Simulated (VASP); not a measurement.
The system is Ca.

```
Ca
1.0
     0.00000    2.79420    2.79420
     2.79420    0.00000    2.79420
     2.79420    2.79420    0.00000
Ca
1
Direct
  0.00000 0.00000 0.00000
```

- Program: VASP 6.6.1
- Task: relaxation of cell and atoms
- Functional: PBE
- Potentials or basis: VASP PAW PBE potentials, release 64 (Ca_sv)
- Cutoff: 500 eV
- k mesh: 10 × 10 × 10
- Occupations: fermi-dirac, width 0.1 eV
- Spin: no spin polarisation

At the start: pressure -0.5 GPa; volume 43.63 Å³/atom.

**Question.** Where does the relaxation end?

**Answer.** Over 3 steps the energy falls by 2.4 meV/atom and the volume is 42.25 Å³/atom (-3.2 %); space group Fm-3m (No. 225, to 0.1 Å) before and after.

The path:
```tsv
step	energy change (eV)	largest force (eV/Å)	pressure (GPa)	volume (Å³)
1	0.0000	0.0000	-0.54	43.63
2	-0.0021	0.0000	-0.19	42.71
3	-0.0024	0.0000	-0.01	42.25
```

Final structure:
```
Ca
1.0
     0.00000    2.76429    2.76429
     2.76429    0.00000    2.76429
     2.76429    2.76429    0.00000
Ca
1
Direct
  0.00000 0.00000 0.00000
```

Cost: the PBE cell relaxation behind this took 52 s of wall time on one MPI rank of Intel Xeon 8481C. Command: `mpirun -np 1 vasp_std > vasp.out`. The host was shared, so the time is rough.
